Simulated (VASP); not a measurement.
# Si23O47 (a cell with a defect) in VASP: further runs, part 2 of 2

VASP 6.6.1. The steps go on from the part before.

### 3 Single point, r2SCAN, collinear spin

The input, POSCAR:

```
Si23O47
1.0
    8.3886930000      0.0000000000      0.0000000000
    0.0000000000      8.3886930000      0.0000000000
    0.0000000000      0.0000000000      8.0356430000
Si O
23 47
Direct
    0.0052280000      0.0053830000      0.9999240000
    0.0108660000      0.0110090000      0.3328960000
    0.0051570000      0.0052530000      0.6665420000
    0.9990720000      0.4986710000      0.9994010000
    0.9979220000      0.4993040000      0.3331170000
    0.9990050000      0.4987770000      0.6670160000
    0.4985880000      0.9991990000      0.9993950000
    0.4992520000      0.9980320000      0.3330900000
    0.4986330000      0.9990960000      0.6669950000
    0.4992250000      0.4992830000      0.0097040000
    0.4989520000      0.4990900000      0.6591600000
    0.2553370000      0.2554530000      0.1703480000
    0.2550450000      0.2551680000      0.4963220000
    0.2513340000      0.2514350000      0.8334230000
    0.2542500000      0.7434890000      0.1668660000
    0.2530380000      0.7441090000      0.4989000000
    0.2504150000      0.7463040000      0.8333820000
    0.7433250000      0.2544440000      0.1668690000
    0.7439780000      0.2531060000      0.4989450000
    0.7461800000      0.2505250000      0.8333870000
    0.7584580000      0.7585270000      0.1485310000
    0.7583490000      0.7584640000      0.5176720000
    0.7498080000      0.7499170000      0.8331560000
    0.1549160000      0.1550360000      0.0025750000
    0.1530760000      0.1532080000      0.3333190000
    0.1548500000      0.1549730000      0.6639130000
    0.1471000000      0.6544530000      0.9990640000
    0.1509620000      0.6514840000      0.3331710000
    0.1470720000      0.6544410000      0.6671180000
    0.6543270000      0.1472270000      0.9990720000
    0.6513470000      0.1510910000      0.3331960000
    0.6543020000      0.1471910000      0.6671240000
    0.6562260000      0.6563650000      0.9988910000
    0.6559500000      0.6560680000      0.6671860000
    0.3472180000      0.3473360000      0.0006410000
    0.3448420000      0.3449720000      0.3337620000
    0.3471740000      0.3472270000      0.6662120000
    0.3435460000      0.8500650000      0.9987760000
    0.3448710000      0.8484150000      0.3333810000
    0.3437530000      0.8492960000      0.6670010000
    0.8499850000      0.3436120000      0.9987540000
    0.8483020000      0.3449720000      0.3333740000
    0.8491660000      0.3438520000      0.6669900000
    0.8514870000      0.8516100000      0.9930600000
    0.8215600000      0.8216830000      0.3331850000
    0.8513410000      0.8514610000      0.6730760000
    0.0947230000      0.4047730000      0.1665280000
    0.0946780000      0.4046770000      0.5001520000
    0.0971530000      0.4028990000      0.8330580000
    0.0929770000      0.9008310000      0.1690170000
    0.0927730000      0.9008700000      0.4972880000
    0.1001220000      0.9064820000      0.8329720000
    0.6089740000      0.4049940000      0.1548630000
    0.6080980000      0.4045950000      0.5121820000
    0.5972270000      0.4042110000      0.8333850000
    0.5965120000      0.8956790000      0.1666060000
    0.5965240000      0.8956350000      0.4997340000
    0.5956100000      0.9008570000      0.8330330000
    0.4046440000      0.0948100000      0.1665280000
    0.4045690000      0.0947690000      0.5001370000
    0.4027610000      0.0972430000      0.8330800000
    0.4049420000      0.6091590000      0.1548270000
    0.4043920000      0.6081510000      0.5121760000
    0.4040950000      0.5973170000      0.8333980000
    0.9006900000      0.0930690000      0.1690180000
    0.9007340000      0.0928900000      0.4973000000
    0.9063530000      0.1002220000      0.8329430000
    0.8955440000      0.5966080000      0.1666040000
    0.8955320000      0.5966480000      0.4997380000
    0.9007320000      0.5957230000      0.8330300000
```

The input, INCAR.step1:

```
ALGO = Normal
EDIFF = 1E-5
ENCUT = 580
GGA = PE
GGA_COMPAT = False
ISMEAR = -1
ISPIN = 2
ISYM = -1
KPAR = 1
LASPH = True
LCHARG = False
LREAL = Auto
LWAVE = True
MAGMOM = 0 0 0 0 0 0 0 0 0 0 0 0 0 0 0 0 0 0 0 0 0.286 0.286 0 0 0 0 0 0 0 0 0 0 0 0 0 0.286 0 0 0 0 0 0 0 0 0 0 0 0 0 0 0 0 0.286 0.286 0 0 0 0 0 0 0 0.286 0.286 0 0 0 0 0 0 0
NBANDS = 232
NELM = 200
PREC = Accurate
SIGMA = 0.05
```

The input, INCAR.step2:

```
ALGO = Normal
EDIFF = 1E-6
ENCUT = 580
GGA_COMPAT = False
ISIF = 2
ISMEAR = -1
ISPIN = 2
ISTART = 1
ISYM = -1
KPAR = 1
LASPH = True
LCHARG = False
LMIXTAU = True
LORBIT = 11
LREAL = Auto
LWAVE = False
MAGMOM = 0 0 0 0 0 0 0 0 0 0 0 0 0 0 0 0 0 0 0 0 0.286 0.286 0 0 0 0 0 0 0 0 0 0 0 0 0 0.286 0 0 0 0 0 0 0 0 0 0 0 0 0 0 0 0 0.286 0.286 0 0 0 0 0 0 0 0.286 0.286 0 0 0 0 0 0 0
METAGGA = R2SCAN
NBANDS = 232
NELM = 200
PREC = Accurate
SIGMA = 0.05
```

The input, KPOINTS:

```
explicit points
1
Reciprocal
  0.25000000   0.25000000   0.25000000 1
```

Potentials or basis: VASP PAW PBE potentials, release 64 (Si, O).

The run is started by

```console
$ cat potpaw_PBE.64/Si/POTCAR potpaw_PBE.64/O/POTCAR > POTCAR
$ cp INCAR.step1 INCAR
$ mpirun -np 4 vasp_std > vasp.out
$ cp INCAR.step2 INCAR
$ mpirun -np 4 vasp_std > vasp.out
```

Wall time 11 min (4 MPI ranks of AMD EPYC 7R43 (Zen 3), shared host); peak memory 0.41 GiB.

Results (log left out):

```yaml
Free_energy: -675.1507 eV
Pressure: -1.0 GPa
Largest_force: 0.253 eV/Å
Net_moment: 1.98 μB per cell
Site_moments: Si -0.00, -0.01 (each value once); O +0.00, +0.01, +0.02, +0.17, +0.06, +0.07, +0.24, +0.29, +0.25 (each value once) μB
Valence_electrons_inside_the_program's_atomic_spheres: Si 1.43, 1.47, 1.42, 1.44, 1.51, 1.46 (each value once); O 5.27, 5.31, 5.26, 5.28, 5.19, 5.25, 5.30, 5.24, 5.18, 5.16 (each value once)
```

Forces in eV/Å, atoms in the order of the input:
```
Si  -0.018 -0.024 -0.046
Si   0.130  0.127  0.005
Si  -0.016 -0.014  0.040
Si   0.027  0.005 -0.023
Si  -0.023 -0.023  0.009
Si   0.019  0.000  0.010
Si   0.004  0.027 -0.020
Si  -0.032 -0.021  0.013
Si  -0.001  0.020  0.016
Si  -0.009 -0.008 -0.158
Si  -0.010 -0.008  0.095
Si  -0.072 -0.075 -0.128
Si  -0.059 -0.063  0.173
Si  -0.023 -0.023 -0.015
Si  -0.155  0.137  0.064
Si  -0.124  0.113 -0.023
Si  -0.068  0.056 -0.027
Si   0.138 -0.162  0.064
Si   0.116 -0.119 -0.031
Si   0.058 -0.068 -0.026
Si   0.124  0.131 -0.039
Si   0.110  0.110  0.050
Si   0.042  0.045 -0.019
O    0.021  0.023 -0.008
O    0.049  0.049 -0.011
O    0.016  0.015  0.001
O    0.085  0.003  0.013
O    0.081  0.002 -0.010
O    0.076  0.003 -0.013
O    0.003  0.084  0.010
O    0.005  0.082 -0.009
O    0.001  0.076 -0.013
O    0.010  0.006  0.069
O    0.027  0.028 -0.046
O    0.021  0.021  0.067
O   -0.069 -0.071 -0.030
O    0.000  0.003 -0.053
O    0.010 -0.127  0.046
O   -0.026 -0.062 -0.012
O    0.012 -0.100 -0.031
O   -0.125  0.015  0.048
O   -0.061 -0.026 -0.007
O   -0.097  0.016 -0.030
O   -0.100 -0.102  0.113
O   -0.178 -0.180 -0.013
O   -0.093 -0.094 -0.095
O    0.000  0.027  0.008
O    0.000  0.032 -0.033
O   -0.032  0.022  0.008
O   -0.055  0.099  0.030
O   -0.042  0.085 -0.039
O   -0.027  0.040  0.012
O   -0.019  0.019 -0.117
O    0.011  0.019  0.126
O    0.017 -0.023  0.014
O   -0.005  0.016 -0.012
O   -0.011  0.021  0.000
O   -0.037  0.019  0.013
O    0.028  0.003  0.008
O    0.029  0.003 -0.034
O    0.023 -0.032  0.006
O    0.010 -0.017 -0.114
O    0.026  0.009  0.128
O   -0.024  0.019  0.012
O    0.099 -0.052  0.031
O    0.086 -0.042 -0.040
O    0.040 -0.026  0.014
O    0.020 -0.009 -0.011
O    0.022 -0.015  0.000
O    0.020 -0.038  0.015
```

Stress tensor (GPa, compression positive):
```
-1.52  2.53  0.02
 2.53 -1.51  0.03
 0.02  0.03 -0.03
```

Levels at points of the mesh, in eV from the Fermi level:
Spin up:
```
           k point  band 186  band 187  band 188  band 189  band 190  band 191
(0.25, 0.25, 0.25)     -0.71     -0.61     -0.24      4.51      6.57      7.30
```
Spin down:
| k point | band 183 | band 184 | band 185 | band 186 | band 187 | band 188 | band 189 | band 190 |
| --- | --- | --- | --- | --- | --- | --- | --- | --- |
| (0.25, 0.25, 0.25) | -0.52 | -0.38 | -0.33 | -0.17 | 0.17 | 0.24 | 4.52 | 6.58 |

Caveat: the PAW data sets were made with another functional, which shifts forces and pressure a little.
